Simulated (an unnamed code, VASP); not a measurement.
As: VASP beside the unnamed code

```xyz
4
Lattice="-2.8897 2.8897 2.8897 2.8897 -2.8897 2.8897 2.8897 2.8897 -2.8897" Properties=species:S:1:pos:R:3 pbc="T T T"
As    0.2018    0.2018    0.2018
As   -0.2018    2.6879    0.2018
As    2.6879    0.2018   -0.2018
As    0.2018   -0.2018    2.6879
```

Alike in both runs: functional PBE; k mesh 4 × 4 × 4; occupations gaussian, width 0.1 eV; no spin polarisation.

The unnamed code relaxed the structure, and its values are those at the end. VASP's run is a single point on that final structure, the one shown.

```csv
,VASP,unnamed code
version,VASP 6.6.1,unnamed code
potentials or method,"VASP PAW PBE potentials, release 64 (As)","scalar-relativistic, plane waves, PAW"
plane-wave cutoff (eV),520,420
valence electrons in the cell,20,60
```

```csv
,VASP,unnamed code,unnamed code less VASP
gap on the k mesh at the Fermi level (eV),1.41,1.41,-0.001
least direct gap on the mesh (eV),1.57,1.57,+0.002
pressure (GPa),0.2,0.0,-0.24
rms of the force components (eV/Å),0.019,0.009,-0.0108
```

With one functional, cell and mesh, what is left measures potentials, basis and numerics. VASP's potentials hold 20 valence electrons a cell and the unnamed code's 60, so a difference there can come from the potentials and not from the codes.

Run times:

- unnamed code: 22 s of wall time on 1 thread of an Intel Xeon at 2.5 GHz (Skylake/Cascade Lake), started by `dft run input.yaml --threads 1 --pin off --max-ram 2560MiB --backend cpu --events-out ev --progress --plain --runs-dir out`.

Each run was timed once on a host shared with other jobs, which can slow it. The unnamed code's time covers its whole relaxation, of 5 steps. The unnamed code was a development build.
